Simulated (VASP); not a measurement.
# SiCl5 (I4/mmm) in VASP: single point with PBE

Aim: the single point of SiCl5 with PBE.

All numbers are computed with VASP 6.6.1; they aren't measurements. Logs are shortened: lines on timing, memory, paths and dates and some standing lists are left out, and cuts for length are marked.

### 1 The cell of the first run

It takes space group I4/mmm (No. 139, tetragonal). Conventional cell: a = 5.492 Å, b = 5.492 Å, c = 10.439 Å, α = 90.00°, β = 90.00°, γ = 90.00°. Si (site symmetry 4/mmm) has 4 Cl at 2.75 Å within 3.6 Å. Within 3.4 Å of Cl (site symmetry -4m2) lie 2 Cl at 2.61 Å. Cl (site symmetry 4/mmm) has 4 Cl at 2.75 Å within 3.6 Å. Cl (site symmetry mmm) has 4 Cl at 2.61 to 2.75 Å and 2 Si at 2.75 Å within 3.4 Å.

The cell was generated, and may not be a known phase.

### 2 Single point, PBE

The input, INCAR:

```
PREC     = Accurate       # precision mode
ENCUT    = 500            # plane-wave cutoff, eV
EDIFF    = 1E-6           # SCF threshold, eV
ISMEAR   = 0              # smearing method
SIGMA    = 0.2            # smearing width, eV
LREAL    = F              # projectors in reciprocal space
LASPH    = T              # aspherical terms in the spheres
NELM     = 120            # most SCF steps
ALGO     = Normal         # electronic algorithm
ISIF     = 2              # what is computed and relaxed
LWAVE    = F              # write WAVECAR
LCHARG   = F              # write CHGCAR
GGA      = PE             # functional
NBANDS   = 28             # bands
GGA_COMPAT= F
```

The input, KPOINTS:

```
Automatic mesh
0
Gamma
  4 4 4
```

The input, POSCAR:

```
SiCl5
1.0
   -2.7461732244      2.7461732244      5.2197183807
    2.7461732244     -2.7461732244      5.2197183807
    2.7461732244      2.7461732244     -5.2197183807
Si Cl
1 5
Direct
    0.5000000000      0.5000000000      0.0000000000
    0.7500000000      0.2500000000      0.5000000000
    0.2500000000      0.7500000000      0.5000000000
    0.0000000000      0.0000000000      0.0000000000
    0.5000000000      0.0000000000      0.5000000000
    0.0000000000      0.5000000000      0.5000000000
```

Potentials or basis: VASP PAW PBE potentials, release 64 (Si, Cl).

Started as:

```bash
cat potpaw_PBE.64/Si/POTCAR potpaw_PBE.64/Cl/POTCAR > POTCAR
mpirun -np 1 vasp_std > vasp.out
```

OUTCAR:

```text
PREC = Accurate
   ENCUT = 500
   EDIFF = 1E-6
   ISMEAR = 0
   LREAL = F
   LASPH = T
   NELM = 120
   ISIF = 2
   GGA = PE

 ion  position               nearest neighbor table
   1  0.500  0.500  0.000-   5 2.75   6 2.75   5 2.75   6 2.75
   2  0.750  0.250  0.500-   5 2.61   6 2.61
   3  0.250  0.750  0.500-   5 2.61   6 2.61
   4  0.000  0.000  0.000-
   5  0.500  0.000  0.500-   2 2.61   3 2.61   1 2.75   1 2.75
   6  0.000  0.500  0.500-   2 2.61   3 2.61   1 2.75   1 2.75

  LATTYP: Found a body centered tetragonal cell.
 ALAT       =     5.4923464488
 C/A-ratio  =     1.9007243732

  Lattice vectors:

 A1 = (  -2.7461732244,   2.7461732244,   5.2197183807)
 A2 = (   2.7461732244,  -2.7461732244,   5.2197183807)
 A3 = (   2.7461732244,   2.7461732244,  -5.2197183807)

Analysis of symmetry for initial positions (statically):
=====================================================================
 Subroutine PRICEL returns:
 Original cell was already a primitive cell.

 Routine SETGRP: Setting up the symmetry group for a
 body centered tetragonal supercell.

 Subroutine GETGRP returns: Found 16 space group operations
 (whereof 16 operations were pure point group operations)
 out of a pool of 16 trial point group operations.

The static configuration has the point symmetry D_4h.

Analysis of symmetry for dynamics (positions and initial velocities):
=====================================================================
 Subroutine PRICEL returns:
 Original cell was already a primitive cell.

 Routine SETGRP: Setting up the symmetry group for a
 body centered tetragonal supercell.

 Subroutine GETGRP returns: Found 16 space group operations
 (whereof 16 operations were pure point group operations)
 out of a pool of 16 trial point group operations.

The dynamic configuration has the point symmetry D_4h.

 Subroutine INISYM returns: Found 16 space group operations
 (whereof 16 operations are pure point group operations),
 and found     1 'primitive' translations

----------------------------------------------------------------------------------------

                                     Primitive cell

  volume of cell :     157.4573

  direct lattice vectors                    reciprocal lattice vectors
    -2.746173224  2.746173224  5.219718381     0.000000000  0.182071544  0.095790609
     2.746173224 -2.746173224  5.219718381     0.182071544  0.000000000  0.095790609
     2.746173224  2.746173224 -5.219718381     0.182071544  0.182071544  0.000000000

  length of vectors
     6.506027569  6.506027569  6.506027569     0.205732564  0.205732564  0.257488047

  position of ions in fractional coordinates (direct lattice)
     0.500000000  0.500000000  0.000000000
     0.750000000  0.250000000  0.500000000
     0.250000000  0.750000000  0.500000000
     0.000000000  0.000000000  0.000000000
     0.500000000  0.000000000  0.500000000
     0.000000000  0.500000000  0.500000000

  ion indices of the primitive-cell ions
   primitive index   ion index
                 1           1
                 2           2
                 3           3
                 4           4
                 5           5
                 6           6

----------------------------------------------------------------------------------------

 KPOINTS: Automatic mesh

Automatic generation of k-mesh.
 Grid dimensions read from file:
 generate k-points for:    4    4    4

 Generating k-lattice:

  Cartesian coordinates                     Fractional coordinates (reciprocal lattice)
     0.000000000  0.045517886  0.023947652     0.250000000 -0.000000000  0.000000000
     0.045517886  0.000000000  0.023947652    -0.000000000  0.250000000  0.000000000
     0.045517886  0.045517886  0.000000000     0.000000000  0.000000000  0.250000000

  Length of vectors
     0.051433141  0.051433141  0.064372012

  Shift w.r.t. Gamma in fractional coordinates (k-lattice)
     0.000000000  0.000000000  0.000000000

 Subroutine IBZKPT returns following result:
 ===========================================

 Found     13 irreducible k-points:

 Following reciprocal coordinates:
            Coordinates               Weight
  0.000000  0.000000  0.000000      1.000000
  0.250000 -0.000000  0.000000      8.000000
  0.500000 -0.000000  0.000000      4.000000
  0.250000  0.250000  0.000000      8.000000
  0.500000  0.250000  0.000000     16.000000
 -0.250000  0.250000  0.000000      4.000000
  0.500000  0.500000  0.000000      2.000000
  0.250000  0.250000  0.250000      2.000000
 -0.250000  0.250000  0.250000      4.000000
  0.500000  0.500000  0.250000      4.000000
 -0.250000  0.500000  0.250000      8.000000
 -0.250000 -0.250000  0.250000      2.000000
  0.500000  0.500000  0.500000      1.000000
   k-points           NKPTS =     13   k-points in BZ     NKDIM =     13   number of bands    NBANDS=     28
   number of dos      NEDOS =    301   number of ions     NIONS =      6
   total plane-waves  NPLWV = 110592
   dimension x,y,z NGX =    48 NGY =   48 NGZ =   48
   dimension x,y,z NGXF=    96 NGYF=   96 NGZF=   96
   ions per type =               1   5
   NGX,Y,Z   is equivalent  to a cutoff of  12.27, 12.27, 12.27 a.u.
   NGXF,Y,Z  is equivalent  to a cutoff of  24.53, 24.53, 24.53 a.u.
 SYSTEM =  unknown system
   PREC   = accura    normal or accurate (medium, high low for compatibility)
   ISTART =      0    job   : 0-new  1-cont  2-samecut
   ICHARG =      2    charge: 1-file 2-atom 10-const
   ISPIN  =      1    spin polarized calculation?
   LNONCOLLINEAR =      F non collinear calculations
   LSORBIT =      F    spin-orbit coupling
   LASPH  =      T    aspherical Exc in radial PAW
   ENCUT  =  500.0 eV  36.75 Ry    6.06 a.u.  11.86 11.86 11.86*2*pi/ulx,y,z
   NELM   =    120;   NELMIN=  2; NELMDL= -5     # of ELM steps
   EDIFF  = 0.1E-05   stopping-criterion for ELM
   LREAL  =      F    real-space projection
   EDIFFG = 0.1E-04   stopping-criterion for IOM
   NSW    =      0    number of steps for IOM
   IBRION =     -1    ionic relax: 0-MD 1-quasi-New 2-CG
   NFREE  =      0    steps in history (QN), initial steepest desc. (CG)
   ISIF   =      2    stress and relaxation
   ISYM   =      2    0-nonsym 1-usesym 2-fastsym
   POTIM  = 0.5000    time-step for ionic-motion
   TEBEG  =    0.0;   TEEND  =   0.0 temperature during run
   PSTRESS=    0.0 pullay stress
   NELECT =      39.0000    total number of electrons
   NUPDOWN=      -1.0000    fix difference up-down
   EMIN   =  10.00;   EMAX   =-10.00  energy-range for DOS
   EFERMI =   0.00;   METHOD = LEGACY
   ISMEAR =     0;   SIGMA  =   0.20  broadening in eV -4-tet -1-fermi 0-gaus
   EFERMI_NEDOS =   21; number of points for ismear=-14 and -15
   IALGO  =     38    algorithm
   IMIX   =      4    mixing-type and parameters
     AMIX     =   0.40;   BMIX     =  1.00
     AMIX_MAG =   1.60;   BMIX_MAG =  1.00
  volume/ion in A,a.u.               =      26.24       177.10
  Fermi-wavevector in a.u.,A,eV,Ry     =   1.028116  1.942857 14.381660  1.057022
  Thomas-Fermi vector in A             =   2.162096
   LORBIT       =      0    0 simple, 1 ext, 2 COOP (PROOUT), +10 PAW based schemes
   GGA     = PE    functional components
   LHFCALC =     F    Hartree Fock is set to
   AEXX    =    0.0000 exact exchange contribution
   IVDW    =     0    specifies the selected vdW correction
   LEPSILON=     F    determine dielectric tensor
   LRPA    =     F    only Hartree local field effects (RPA)
 non-spin polarized calculation
 Gauss-broadening in eV      SIGMA  =   0.20
  energy-cutoff  :      500.00
  volume of cell :      157.46
 maximum number of plane-waves:      4027
   NGX = 23   NGY = 23   NGZ = 23

 number of electron      39.0000001 magnetization

 Free energy of the ion-electron system (eV)
  ---------------------------------------------------
  ext. energy  EPLUGINS =         0.00000000
  ---------------------------------------------------
  free energy    TOTEN  =       -12.00746115 eV

  energy without entropy =      -11.93975807  energy(sigma->0) =      -11.97360961

 E-fermi :   1.4742     XC(G=0):  -8.2991

 val. band max:        1.4649745932   @ k =   0.2500   0.2500   0.2500
 cond. band min:       1.4914823102   @ k =   0.5000  -0.0000   0.0000
 fundamental gap:      0.0265077170
 Fermi energy:         1.4742394536

 k-point     1 :       0.0000    0.0000    0.0000
  band No.  band energies     occupation
      1     -14.9452      2.00000
      2     -14.1193      2.00000
      3     -12.3743      2.00000
      4     -12.1590      2.00000
      5     -11.5950      2.00000
      6      -5.3006      2.00000
[... 20 lines left out ...]
     27       8.9602      0.00000
     28       8.9602      0.00000

 k-point     2 :       0.2500   -0.0000    0.0000
  band No.  band energies     occupation
      1     -14.8206      2.00000
      2     -14.2261      2.00000
      3     -12.3134      2.00000
      4     -12.1889      2.00000
      5     -11.7309      2.00000
      6      -5.9800      2.00000
[... 20 lines left out ...]
     27       8.7561      0.00000
     28       9.1962      0.00000

 k-point     3 :       0.5000   -0.0000    0.0000
  band No.  band energies     occupation
      1     -14.5611      2.00000
      2     -14.4694      2.00000
      3     -12.2614      2.00000
      4     -12.1729      2.00000
      5     -11.8970      2.00000
      6      -6.3626      2.00000
[... 20 lines left out ...]
     27       9.5323      0.00000
     28       9.9635      0.00000

 k-point     4 :       0.2500    0.2500    0.0000
  band No.  band energies     occupation
      1     -14.6580      2.00000
      2     -14.3573      2.00000
      3     -12.2991      2.00000
      4     -12.1199      2.00000
      5     -11.9296      2.00000
      6      -6.4647      2.00000
[... 237 lines left out ...]
     27       8.3835      0.00000
     28       9.1604      0.00000

 k-point    12 :      -0.2500   -0.2500    0.2500
  band No.  band energies     occupation
      1     -14.8414      2.00000
      2     -14.2737      2.00000
      3     -12.3460      2.00000
      4     -12.0713      2.00000
      5     -11.6866      2.00000
      6      -5.2988      2.00000
[... 20 lines left out ...]
     27       8.2001      0.00000
     28       8.4664      0.00000

 k-point    13 :       0.5000    0.5000    0.5000
  band No.  band energies     occupation
      1     -14.7196      2.00000
      2     -14.3978      2.00000
      3     -12.5783      2.00000
      4     -11.7845      2.00000
      5     -11.7345      2.00000
      6      -5.2967      2.00000
[... 20 lines left out ...]
     27       7.5393      0.00000
     28       8.7123      0.00000

------------------------ aborting loop because EDIFF is reached ----------------------------------------

  FORCE on cell =-STRESS in cart. coord.  units (eV):
  Direction    XX          YY          ZZ          XY          YZ          ZX
  --------------------------------------------------------------------------------------
  -------------------------------------------------------------------------------------
  Total       -0.3085518     -0.3085518     -0.3072985      0.0000000      0.0000000      0.0000000
  in kB       -3.1396099     -3.1396099     -3.1268577      0.0000000      0.0000000      0.0000000
  external PRESSURE =      -3.1353591 kB  Pullay stress =       0.0000000 kB

 VOLUME and BASIS-vectors are now :
 -----------------------------------------------------------------------------
  energy-cutoff  :      500.00
  volume of cell :      157.46
      direct lattice vectors                 reciprocal lattice vectors
    -2.746173224  2.746173224  5.219718381     0.000000000  0.182071544  0.095790609
     2.746173224 -2.746173224  5.219718381     0.182071544  0.000000000  0.095790609
     2.746173224  2.746173224 -5.219718381     0.182071544  0.182071544  0.000000000

 POSITION                                       TOTAL-FORCE (eV/Angst)
 -----------------------------------------------------------------------------------
      0.00000      0.00000      5.21972         0.000000     -0.000000     -0.000000
     -0.00000      2.74617      2.60986         0.000000     -0.000000     -0.000000
      2.74617     -0.00000      2.60986        -0.000000      0.000000      0.000000
      0.00000      0.00000      0.00000         0.000000     -0.000000     -0.000000
      0.00000      2.74617      0.00000         0.000000     -0.000000      0.000000
      2.74617      0.00000      0.00000         0.000000     -0.000000     -0.000000
 -----------------------------------------------------------------------------------
    total drift:                               -0.000000     -0.000000      0.000000

  FREE ENERGIE OF THE ION-ELECTRON SYSTEM (eV)
  ---------------------------------------------------
  free  energy   TOTEN  =       -12.0074611468 eV

  energy  without entropy=      -11.9397580688  energy(sigma->0) =      -11.97360961
```

It took 73 s on 1 thread of Intel Xeon 8481C, shared host; peak memory 0.3 GiB.

What came out:

| Item | Value |
| --- | --- |
| Free energy | -12.0075 eV |
| Pressure | -0.3 GPa |
| Band gap on the k mesh | zero (an odd number of electrons rules out a gap without spin polarisation) |

Caveat: an odd number of electrons without spin polarisation forces a metal; a magnetic or distorted state may lie lower.

The gap in the log of VASP goes by the Fermi energy; the results here count the filled bands.